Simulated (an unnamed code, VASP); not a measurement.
# MgSi3N2 in VASP and in the unnamed code

```
CELL_PARAMETERS angstrom
0.00000 3.35099 4.83468
2.53501 0.00000 4.83468
2.53501 3.35099 0.00000
ATOMIC_POSITIONS crystal
Mg 0.00000 0.00000 0.00000
Si 0.29409 0.29409 0.70591
Si 0.70591 0.70591 0.29409
Si 0.50000 0.50000 0.50000
N 0.00000 0.50000 0.50000
N 0.50000 0.00000 0.00000
```

Alike in both runs: task relaxation of cell and atoms; functional PBE; k mesh 6 × 6 × 6; occupations gaussian, width 0.1 eV; no spin polarisation.

|  | VASP | unnamed code |
| --- | --- | --- |
| version | VASP 6.6.1 | unnamed code |
| potentials or method | VASP PAW PBE potentials, release 64 (Mg, Si, N) | scalar-relativistic, plane waves, PAW |
| plane-wave cutoff (eV) | 600 | 420 |
| valence electrons in the cell | 24 | 32 |

```csv
,VASP,unnamed code,unnamed code less VASP
"gap on the k mesh at the Fermi level, each at its own relaxed structure (eV)",none,none,-
relaxed volume (Å³/atom),17.66,17.99,+0.325
relaxed length of the cell vector where the two differ most in proportion (Å),4.197,4.231,+0.0339
```

A gap of «none» marks a metal or a gap that the smearing closes. VASP's potentials hold 24 valence electrons a cell and the unnamed code's 32, so a difference there can come from the potentials and not from the codes.

Noted on VASP's run: the volume moved by over 15 %.

Time and hardware:

|  | VASP | unnamed code |
| --- | --- | --- |
| wall time | not given | 113 s |
| run on | 1 core | 1 thread |
| processor | Intel Xeon 6975P-C (Granite Rapids) | AMD EPYC (Zen 3) |
| launch command | `mpirun -np 1 vasp_std > vasp.out` | `dft run input.yaml --threads 1 --pin off --max-ram 2560MiB --backend cpu --events-out ev --progress --plain --runs-dir out` |

Each run was timed once on a shared host, so it is rough. The unnamed code's time covers its whole relaxation, of 12 steps. The unnamed code was a development build.
